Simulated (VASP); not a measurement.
Write the native input for VASP 6.6.1 that does the following.

```
Task                   : single point
Functional             : PBE
Potentials or basis    : VASP PAW PBE potentials, release 64 (Mg, S)
Cutoff                 : 600 eV
k mesh                 : 6 × 6 × 6
Occupations            : gaussian, width 0.02 eV
Spin                   : no spin polarisation
Dipole correction      : no
Further INCAR settings : ALGO = Normal; EDIFF = 1e-06; NBANDS = 11
```

The structure of MgS lies in POSCAR:

```
MgS
1.0
    0.0153087713      2.6259347395      2.6091692526
    2.6259347395      0.0153087713      2.6091692526
    2.6412435108      2.6412435108      0.0000000000
Mg S
1 1
Direct
    0.0000000000      0.0000000000      0.0000000000
    0.5000000000      0.5000000000      0.5000000000
```

This cell differs from its parent crystal: strained cell.

These files were run (other wordings do the same):

INCAR

```
SYSTEM = MgS
PREC     = Accurate       ! precision mode
ENCUT    = 600            ! plane-wave cutoff, eV
EDIFF    = 1E-6           ! SCF threshold, eV
ISMEAR   = 0              ! smearing method
SIGMA    = 0.02           ! smearing width, eV
LREAL    = .FALSE.        ! projectors in reciprocal space
LASPH    = .TRUE.         ! aspherical terms in the spheres
NELM     = 120            ! most SCF steps
ALGO     = Normal         ! electronic algorithm
ISIF     = 2              ! what is computed and relaxed
LWAVE    = .FALSE.        ! write WAVECAR
LCHARG   = .FALSE.        ! write CHGCAR
GGA      = PE             ! functional
NBANDS   = 11             ! bands
GGA_COMPAT= .FALSE.
```

KPOINTS

```
Automatic mesh
0
G
  6 6 6
  0 0 0
```

Potentials or basis: VASP PAW PBE potentials, release 64 (Mg, S).

The run is started by

```bash
$ cat potpaw_PBE.64/Mg/POTCAR potpaw_PBE.64/S/POTCAR > POTCAR
$ mpirun -np 1 vasp_std > vasp.out
```

Results of the run:

The pressure is -0.7 GPa. The band gap on the k mesh is 2.64 eV (least direct gap 3.48 eV).

Caveat: the cell differs from its parent crystal (strained cell).

Wall time 20 s on 1 thread of Intel(R) Xeon(R) Processor (Emerald Rapids) (shared host), peak memory 0.18 GiB.
